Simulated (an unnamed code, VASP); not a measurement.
SnGeP6 in VASP and in the unnamed code

```xyz
8
Lattice="3.6447 2.1043 3.4864 -3.6447 2.1043 3.4864 0.0000 -4.2086 3.4864" Properties=species:S:1:pos:R:3 pbc="T T T"
Sn    0.0000    0.0000    7.8847
Ge    0.0000    0.0000    2.4773
P     0.0000   -2.0006    4.6550
P    -1.6706   -0.9645    5.7214
P    -1.7325    1.0003    4.6550
P     1.7325    1.0003    4.6550
P     0.0000    1.9291    5.7214
P     1.6706   -0.9645    5.7214
```

Alike in both runs: functional PBE; k mesh 6 × 6 × 6; occupations gaussian, width 0.1 eV; no spin polarisation.

The unnamed code relaxed the structure, and its values are those at the end. VASP's run is a single point on that final structure, the one shown.

|  | VASP | unnamed code |
| --- | --- | --- |
| version | VASP 6.6.1 | unnamed code |
| potentials or method | VASP PAW PBE potentials, release 64 (Sn_d, Ge_d, P) | scalar-relativistic, plane waves, PAW |
| plane-wave cutoff (eV) | 520 | 420 |
| valence electrons in the cell | 58 | 58 |

|  | VASP | unnamed code | unnamed code less VASP |
| --- | --- | --- | --- |
| gap on the k mesh at the Fermi level (eV) | none | none | - |
| pressure (GPa) | -0.2 | 0.0 | +0.19 |
| rms of the force components (eV/Å) | 0.023 | 0.001 | -0.0214 |

A gap of «none» marks a metal or a gap that the smearing closes.

Run times:

|  | VASP | unnamed code |
| --- | --- | --- |
| wall time | not given | 162 s |
| run on | 1 core | 1 thread |
| processor | AMD EPYC 9755 | Intel Xeon Platinum 8259CL (Skylake/Cascade Lake) |
| launch command | `mpirun -np 1 vasp_std > vasp.out` | `dft run input.yaml --threads 1 --pin off --max-ram 2560MiB --backend cpu --events-out ev --progress --plain --runs-dir out` |

Each time is that of a single run on a host shared with other jobs, which can slow it. The unnamed code's time covers its whole relaxation, of 8 steps. The unnamed code was a development build.
